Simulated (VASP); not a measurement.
A run of VASP 6.6.1:

Contents of POSCAR:

```
As
1.0
    2.7036817400      0.0000000000      0.0000000000
    0.0000000000      2.7036817400      0.0000000000
    0.0000000000      0.0000000000      5.4073634900
As
2
Direct
    0.4174883800      0.4846435100      0.2429717800
    0.5825116200      0.5153564900      0.7570282200
```

INCAR.step1

```
SYSTEM = As
  PREC = Accurate
  ENCUT = 520
  EDIFF = 1E-5
  ISMEAR = -1
  SIGMA = 0.05
  LREAL = .FALSE.
  LASPH = .TRUE.
  NELM = 60
  ALGO = Normal
  ISIF = 2
  LWAVE = .TRUE.
  LCHARG = .FALSE.
  NBANDS = 12
  GGA = PE
```

Contents of INCAR.step2:

```
SYSTEM = As
  PREC = Accurate
  ENCUT = 520
  EDIFF = 1E-6
  ISMEAR = -1
  SIGMA = 0.05
  LREAL = .FALSE.
  LASPH = .TRUE.
  NELM = 60
  ALGO = Normal
  ISIF = 2
  LWAVE = .FALSE.
  LCHARG = .FALSE.
  GGA = PE
  LHFCALC = .TRUE.
  AEXX = 0.15
  HFSCREEN = 0.2
  PRECFOCK = Normal
  NBANDS = 12
  ISTART = 1
```

File KPOINTS:

```
regular mesh
0
G
  5 5 3
  0 0 0
```

Potentials or basis: VASP PAW PBE potentials, release 64 (As).

The run is started by

```console
$ cat potpaw_PBE.64/As/POTCAR > POTCAR
$ cp INCAR.step1 INCAR
$ mpirun -np 1 vasp_std > vasp.out
$ cp INCAR.step2 INCAR
$ mpirun -np 1 vasp_std > vasp.out
```

Hardware: 1 thread of AMD EPYC 7R13 Processor (Zen 3), on a shared host.

Problem. Estimate the wall time of this run.

Solution. Wall time 7.4 min on 1 thread of AMD EPYC 7R13 Processor (Zen 3) (shared host), peak memory 0.23 GiB. Counts: k points 38.
